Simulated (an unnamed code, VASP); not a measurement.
# One calculation of Rb, two programs

```
CELL_PARAMETERS angstrom
-2.54491 2.54491 2.54491
2.54491 -2.54491 2.54491
2.54491 2.54491 -2.54491
ATOMIC_POSITIONS crystal
Rb 0.00000 0.00000 0.00000
```

Alike in both runs: task relaxation of cell and atoms; functional PBEsol; k mesh 12 × 12 × 12; occupations gaussian, width 0.1 eV; no spin polarisation.

```csv
,VASP,unnamed code
version,VASP 6.6.1,unnamed code
potentials or method,"VASP PAW PBE potentials, release 64 (Rb_sv), cutoff 600 eV","scalar-relativistic, plane waves, PAW"
valence electrons in the cell,9,9
```

```tsv
	VASP	unnamed code	unnamed code less VASP
gap on the k mesh at the Fermi level, each at its own relaxed structure (eV)	none	none	-
relaxed volume (Å³/atom)	86.51	86.16	-0.342
relaxed cell length with the largest relative difference (Å)	4.826	4.819	-0.0064
```

VASP's potentials were made for PBE, not for PBEsol. A gap of «none» marks a metal or a gap that the smearing closes.

Noted on VASP's run: the volume moved by over 15 %.

Time and hardware:

- unnamed code: 18 s of wall time on 1 thread of an AMD EPYC 7R43 (Zen 3), started by `dft run input.yaml --threads 1 --pin off --max-ram 2560MiB --backend cpu --events-out ev --progress --plain --runs-dir out`.

Each time is that of a single run on a host shared with other jobs, which can slow it. The unnamed code's time covers its whole relaxation, of 6 steps. The unnamed code was a development build.
